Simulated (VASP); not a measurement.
# HW20C in VASP: single point with PBE+D3(BJ)

Aim: the single point of HW20C with PBE+D3(BJ).

Everything below comes from runs of VASP 6.6.1. Logs are shortened: lines on timing, memory, paths and dates and some standing lists are left out, and cuts for length are marked.

**1. The cell of the first run**

The cell holds a slab with vacuum, 22 atoms: a = 6.319 Å, b = 6.319 Å, c = 26.419 Å, α = 90.00°, β = 90.00°, γ = 90.00°.

**2. Single point, PBE+D3(BJ)**

Input file INCAR:

```
PREC = Accurate ; ENCUT = 520
EDIFF = 1E-7 ; ISMEAR = 0
SIGMA = 0.1 ; LREAL = Auto
LASPH = T ; NELM = 60
ALGO = Normal ; ISIF = 2
LWAVE = F ; LCHARG = T
LDIPOL = T ; IDIPOL = 3
DIPOL = 0.5 0.5 0.460 ; GGA = PE
IVDW = 12 ; LVHAR = T
LVACPOTAV = T ; NBANDS = 160
KPAR = 4
```

Input file KPOINTS:

```
Automatic mesh
0
Gamma
  5 5 1
```

Input file POSCAR:

```
HW20C
1.0
    6.3187499324      0.0000000000      0.0000000000
    0.0000000000      6.3187499324      0.0000000000
    0.0000000000      0.0000000000     26.4187499324
W C H
20 1 1
Direct
    0.2500000000      0.7500000000      0.3217411884
    0.2500000000      0.2500000000      0.3217411884
    0.7500000000      0.7500000000      0.3217411884
    0.7500000000      0.2500000000      0.3217411884
    0.5000000000      0.5000000000      0.3815353683
    0.5000000000      0.0000000000      0.3815353683
    0.0000000000      0.5000000000      0.3815353683
    0.0000000000      0.0000000000      0.3815353683
    0.7500000000      0.2500000000      0.4412340268
    0.7500000000      0.7500000000      0.4408558371
    0.2500000000      0.2500000000      0.4408558371
    0.2500000000      0.7500000000      0.4401097189
    0.0010390589     -0.0010390589      0.5021422413
    0.0010390589      0.5010390589      0.5021422413
    0.4989609411     -0.0010390589      0.5021422413
    0.4989609411      0.5010390589      0.5021422413
    0.2500000000      0.7500000000      0.5553264132
    0.2500000000      0.2500000000      0.5560589343
    0.7500000000      0.7500000000      0.5560589343
    0.7500000000      0.2500000000      0.5645907340
    0.7500000000      0.2500000000      0.6341260999
    0.7500000000      0.2500000000      0.6755831027
```

Potentials or basis: VASP PAW PBE potentials, release 64 (W_sv, C, H).

On the command line:

```
cat potpaw_PBE.64/W_sv/POTCAR potpaw_PBE.64/C/POTCAR potpaw_PBE.64/H/POTCAR > POTCAR
mpirun -np 4 vasp_std > vasp.out
```

OUTCAR:

```text
PREC = Accurate
   ENCUT = 520
   EDIFF = 1E-7
   ISMEAR = 0
   LREAL = Auto
   LASPH = T
   NELM = 60
   ISIF = 2
   GGA = PE
   IVDW = 12
 IVDW          = 12

 ion  position               nearest neighbor table
   1  0.250  0.750  0.322-   5 2.74   6 2.74   7 2.74   8 2.74  12 3.13   3 3.16   2 3.16   2 3.16
                             3 3.16
   2  0.250  0.250  0.322-   5 2.74   6 2.74   7 2.74   8 2.74  11 3.15   4 3.16   1 3.16   1 3.16
                             4 3.16
   3  0.750  0.750  0.322-   5 2.74   6 2.74   7 2.74   8 2.74  10 3.15   4 3.16   1 3.16   4 3.16
                             1 3.16
   4  0.750  0.250  0.322-   5 2.74   6 2.74   7 2.74   8 2.74   9 3.16   3 3.16   2 3.16   3 3.16
                             2 3.16
   5  0.500  0.500  0.382-  12 2.72  11 2.73  10 2.73   9 2.73   1 2.74   2 2.74   3 2.74   4 2.74
                             6 3.16   7 3.16   6 3.16   7 3.16  16 3.19
   6  0.500  0.000  0.382-  12 2.72  11 2.73  10 2.73   9 2.73   1 2.74   2 2.74   3 2.74   4 2.74
                             5 3.16   8 3.16   5 3.16   8 3.16  15 3.19
   7  0.000  0.500  0.382-  12 2.72  11 2.73  10 2.73   9 2.73   1 2.74   2 2.74   3 2.74   4 2.74
                             5 3.16   8 3.16   8 3.16   5 3.16  14 3.19
   8  0.000  0.000  0.382-  12 2.72  11 2.73  10 2.73   9 2.73   1 2.74   2 2.74   3 2.74   4 2.74
                             6 3.16   7 3.16   7 3.16   6 3.16  13 3.19
   9  0.750  0.250  0.441-   5 2.73   6 2.73   7 2.73   8 2.73  13 2.76  14 2.76  15 2.76  16 2.76
[... 8 lines left out ...]
                            14 3.15  15 3.15  14 3.17  15 3.17   8 3.19
  14  0.001  0.501  0.502-  17 2.63  18 2.65  19 2.65  11 2.76  10 2.76   9 2.76  12 2.76  20 2.78
                            13 3.15  16 3.15  13 3.17  16 3.17   7 3.19
  15  0.499  0.999  0.502-  17 2.63  18 2.65  19 2.65  11 2.76  10 2.76   9 2.76  12 2.76  20 2.78
                            13 3.15  16 3.15  13 3.17  16 3.17   6 3.19
  16  0.499  0.501  0.502-  17 2.63  18 2.65  19 2.65  11 2.76  10 2.76   9 2.76  12 2.76  20 2.78
                            14 3.15  15 3.15  14 3.17  15 3.17   5 3.19
  17  0.250  0.750  0.555-  13 2.63  14 2.63  15 2.63  16 2.63  12 3.04  18 3.16  19 3.16  18 3.16
                            19 3.16
  18  0.250  0.250  0.556-  13 2.65  14 2.65  15 2.65  16 2.65  11 3.04  17 3.16  17 3.16  20 3.17
                            20 3.17
  19  0.750  0.750  0.556-  13 2.65  14 2.65  15 2.65  16 2.65  10 3.04  17 3.16  17 3.16  20 3.17
                            20 3.17
  20  0.750  0.250  0.565-  21 1.84  14 2.78  15 2.78  16 2.78  13 2.78  19 3.17  18 3.17  19 3.17
                            18 3.17   9 3.26
  21  0.750  0.250  0.634-  22 1.10  20 1.84
  22  0.750  0.250  0.676-  21 1.10

  LATTYP: Found a simple tetragonal cell.
 ALAT       =     6.3187499324
 C/A-ratio  =     4.1810089361

  Lattice vectors:

 A1 = (   6.3187499324,   0.0000000000,   0.0000000000)
 A2 = (   0.0000000000,   6.3187499324,   0.0000000000)
 A3 = (   0.0000000000,   0.0000000000,  26.4187499324)

Analysis of symmetry for initial positions (statically):
[... 170 lines left out ...]
  Fermi-wavevector in a.u.,A,eV,Ry     =   1.058356  2.000002 15.240109  1.120116
  Thomas-Fermi vector in A             =   2.193662
   LORBIT       =      0    0 simple, 1 ext, 2 COOP (PROOUT), +10 PAW based schemes
   GGA     = PE    functional components
   LHFCALC =     F    Hartree Fock is set to
   AEXX    =    0.0000 exact exchange contribution
   IVDW    =    12    specifies the selected vdW correction
   LEPSILON=     F    determine dielectric tensor
   LRPA    =     F    only Hartree local field effects (RPA)
 non-spin polarized calculation
 Gauss-broadening in eV      SIGMA  =   0.10
  energy-cutoff  :      520.00
  volume of cell :     1054.81
 maximum number of plane-waves:     28428
 NGX is ok and might be reduce to    48

 dipolmoment           0.000000      0.000000      0.005756 electrons x Angstroem

 number of electron     284.9999996 magnetization

 dipolmoment           0.000000      0.000000     -0.027952 electrons x Angstroem

 Free energy of the ion-electron system (eV)
  ---------------------------------------------------
  ext. energy  EPLUGINS =         0.00000000
  ---------------------------------------------------
  free energy    TOTEN  =      -250.62249506 eV

  energy without entropy =     -250.50190283  energy(sigma->0) =     -250.56219895

 E-fermi :   0.6054     XC(G=0):  -5.1394

 val. band max:        0.5751772681   @ k =   0.4000   0.4000   0.0000
 cond. band min:       0.6122879900   @ k =   0.4000   0.2000   0.0000
 fundamental gap:      0.0371107219
 Fermi energy:         0.6054149478

 k-point     1 :       0.0000    0.0000    0.0000
  band No.  band energies     occupation
      1     -73.5109      2.00000
      2     -73.4855      2.00000
      3     -73.4627      2.00000
      4     -73.4367      2.00000
      5     -73.4148      2.00000
      6     -73.4136      2.00000
[... 931 lines left out ...]
    153       1.5717      0.00000
    154       1.8250      0.00000
 [bands above 154 left out]

------------------------ aborting loop because EDIFF is reached ----------------------------------------

 Edisp (eV)   -9.64306

 E8    (eV) :    -5.1036

  FORCE on cell =-STRESS in cart. coord.  units (eV):
  Direction    XX          YY          ZZ          XY          YZ          ZX
  --------------------------------------------------------------------------------------
  -------------------------------------------------------------------------------------
  Total     -26.05371   -26.05371    -7.19767     0.00000     0.00000     0.00000
  in kB     -39.57360   -39.57360   -10.93271     0.00000     0.00000     0.00000
  external pressure =      -30.03 kB  Pullay stress =        0.00 kB

 VOLUME and BASIS-vectors are now :
 -----------------------------------------------------------------------------
  energy-cutoff  :      520.00
  volume of cell :     1054.81
      direct lattice vectors                 reciprocal lattice vectors
     6.318749932  0.000000000  0.000000000     0.158259151  0.000000000  0.000000000
     0.000000000  6.318749932  0.000000000     0.000000000  0.158259151  0.000000000
     0.000000000  0.000000000 26.418749932     0.000000000  0.000000000  0.037851905

 POSITION                                       TOTAL-FORCE (eV/Angst)
 -----------------------------------------------------------------------------------
      1.57969      4.73906      8.50000         0.000000     -0.000000      1.235289
      1.57969      1.57969      8.50000         0.000000     -0.000000      1.233344
      4.73906      4.73906      8.50000         0.000000     -0.000000      1.233344
      4.73906      1.57969      8.50000         0.000000     -0.000000      1.406712
      3.15937      3.15937     10.07969         0.044325     -0.044325     -1.340010
      3.15937      0.00000     10.07969         0.044325      0.044325     -1.340010
[... 14 lines left out ...]
      4.73906      1.57969     16.75282         0.000000     -0.000000      0.065358
      4.73906      1.57969     17.84806         0.000000     -0.000000     -0.001690
 -----------------------------------------------------------------------------------
    total drift:                                0.000000     -0.000000      0.026837

  FREE ENERGIE OF THE ION-ELECTRON SYSTEM (eV)
  ---------------------------------------------------
  free  energy   TOTEN  =      -260.2655543970 eV

  energy  without entropy=     -260.1449621669  energy(sigma->0) =     -260.20525828

 vacuum level on the upper side and lower side of the slab         4.742         4.869
```

It took 22 min on 4 MPI ranks of Intel Xeon Platinum 8259CL at 2.50GHz (Skylake/Cascade Lake), shared host; peak memory 1.3 GiB.

Results:

- Free energy: -260.2656 eV
- Largest force: 1.407 eV/Å
- Band gap on the k mesh: zero (an odd number of electrons rules out a gap without spin polarisation)
- Dispersion energy per atom: -0.438 eV

Forces on the atoms (eV/Å):
```
W    0.000  0.000  1.235
W    0.000  0.000  1.233
W    0.000  0.000  1.233
W    0.000  0.000  1.407
W    0.044 -0.044 -1.340
W    0.044  0.044 -1.340
W   -0.044 -0.044 -1.340
W   -0.044  0.044 -1.340
W    0.000  0.000  0.031
W    0.000  0.000  0.017
W    0.000  0.000  0.017
W    0.000  0.000 -0.021
W    0.006 -0.006 -0.014
W    0.006  0.006 -0.014
W   -0.006 -0.006 -0.014
W   -0.006  0.006 -0.014
W    0.000  0.000  0.078
W    0.000  0.000  0.068
W    0.000  0.000  0.068
W    0.000  0.000 -0.014
C    0.000  0.000  0.065
H    0.000  0.000 -0.002
```

Levels at points of the mesh, in eV from the Fermi level:
```csv
k point,band 137,band 138,band 139,band 140,band 141,band 142,band 143,band 144,band 145,band 146
"(0.00, 0.00, 0.00)",-0.28,-0.18,-0.18,-0.10,0.02,0.04,0.15,0.15,0.27,0.43
```

Caveat: spin-orbit coupling is left out, which moves the levels of the heavy elements.

The gap in the log of VASP goes by the Fermi energy; the results here count the filled bands.